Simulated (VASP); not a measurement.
Here is a VASP 6.6.1 calculation.

INCAR

```
SYSTEM = YTl
ALGO = Normal ; EDIFF = 1E-8
ENCUT = 400 ; GGA = CA
GGA_COMPAT = .False. ; ISIF = 2
ISMEAR = -1 ; LASPH = .True.
LCHARG = .False. ; LEFG = .True.
LREAL = .False. ; LWAVE = .False.
NBANDS = 19 ; NELM = 120
PREC = Accurate ; SIGMA = 0.08
```

KPOINTS

```
k-points
0
Gamma
  11 11 11
  0 0 0
```

The input POSCAR:

```
YTl
1.0
    3.7258247448      0.0000000000      0.0000000000
    0.0000000000      3.7258247448      0.0000000000
    0.0000000000      0.0000000000      3.7258247448
Y Tl
1 1
Direct
    0.5000000000      0.5000000000      0.5000000000
    0.0000000000      0.0000000000      0.0000000000
```

Potentials or basis: VASP PAW LDA potentials, release 64 (Y_sv, Tl_d).

The run is started by

```console
$ cat potpaw_LDA.64/Y_sv/POTCAR potpaw_LDA.64/Tl_d/POTCAR > POTCAR
$ mpirun -np 1 vasp_std > vasp.out
```

Problem. What does it give for the pressure?

Solution. -1.8 GPa.

Problem. Estimate the band gap on the k mesh.

Solution. Zero (bands 12 and 13 overlap by 2.21 eV).

Caveat: spin-orbit coupling is left out, which moves the levels of the heavy elements.

Cost: the VASP run behind this (2 atoms in its input) took 11 s of wall time on one MPI rank of Intel Xeon 8481C. The host was shared, so the time is rough.
